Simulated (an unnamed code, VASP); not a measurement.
# Li2Se: VASP beside the unnamed code

Contents of INCAR:

```
  PREC = Accurate
  ENCUT = 750
  EDIFF = 1E-6
  ISMEAR = 0
  SIGMA = 0.01
  LREAL = False
  LASPH = True
  NELM = 120
  ALGO = Normal
  ISIF = 2
  LWAVE = False
  LCHARG = True
  GGA = PE
  IVDW = 13
  LELF = True
  LVHAR = True
  NBANDS = 13
  GGA_COMPAT = False
```

File KPOINTS:

```
regular mesh
0
Gamma
  6 6 6
```

The input POSCAR:

```
Li2Se
1.0
    0.0000000000      2.9935210614      2.9935210614
    2.9935210614      0.0000000000      2.9935210614
    2.9935210614      2.9935210614      0.0000000000
Se Li
1 2
Direct
    0.0000000000      0.0000000000      0.0000000000
    0.2500000000      0.2500000000      0.2500000000
    0.7500000000      0.7500000000      0.7500000000
```

Input for the unnamed code:

```yaml
crystal:
  lattice:
    - [0.0, 2.9935210614, 2.9935210614]
    - [2.9935210614, 0.0, 2.9935210614]
    - [2.9935210614, 2.9935210614, 0.0]
  atoms:
    - { symbol: Se, position: [0.0, 0.0, 0.0] }
    - { symbol: Li, position: [0.25, 0.25, 0.25] }
    - { symbol: Li, position: [0.75, 0.75, 0.75] }
kpoints:
  mp_grid: { grid: [6, 6, 6] }
hamiltonian:
  xc: pbe
  dispersion: d4
scf:
  occupations: { method: fixed }
  n_extra_bands: 4
output:
  forces: true
  stress: true
  eigenvalues: true
```

Alike in both runs: task single point; functional PBE; dispersion D4; k mesh 6 × 6 × 6; no spin polarisation.

```csv
,VASP,unnamed code
version,VASP 6.6.1,unnamed code
potentials or method,"VASP PAW PBE potentials, release 64 (Se, Li_sv)",plane waves
plane-wave cutoff (eV),750,420
occupations,"gaussian, width 0.01 eV",fixed
valence electrons in the cell,12,22
```

|  | VASP | unnamed code | unnamed code less VASP |
| --- | --- | --- | --- |
| gap on the k mesh at the Fermi level (eV) | 2.97 | 2.97 | +0.006 |
| pressure (GPa) | -0.9 | -0.9 | +0.06 |

VASP's potentials hold 12 valence electrons a cell and the unnamed code's 22, so a difference there can come from the potentials and not from the codes.

How long it took:

|  | VASP | unnamed code |
| --- | --- | --- |
| wall time | not given | 0.81 s |
| run on | 1 core | 4 threads |
| processor | Intel Xeon 8259CL | Arm Neoverse N1 |
| launch command | `mpirun -np 1 vasp_std > vasp.out` | `dft run input.yaml --threads 4 --pin off --max-ram 3686MiB --backend cpu --events-out ev --progress --plain --runs-dir out` |

Each run was timed once on a host shared with other jobs, which can slow it. A run may also have computed things that aren't shown. The unnamed code was a development build. These times show the scale of the cost.
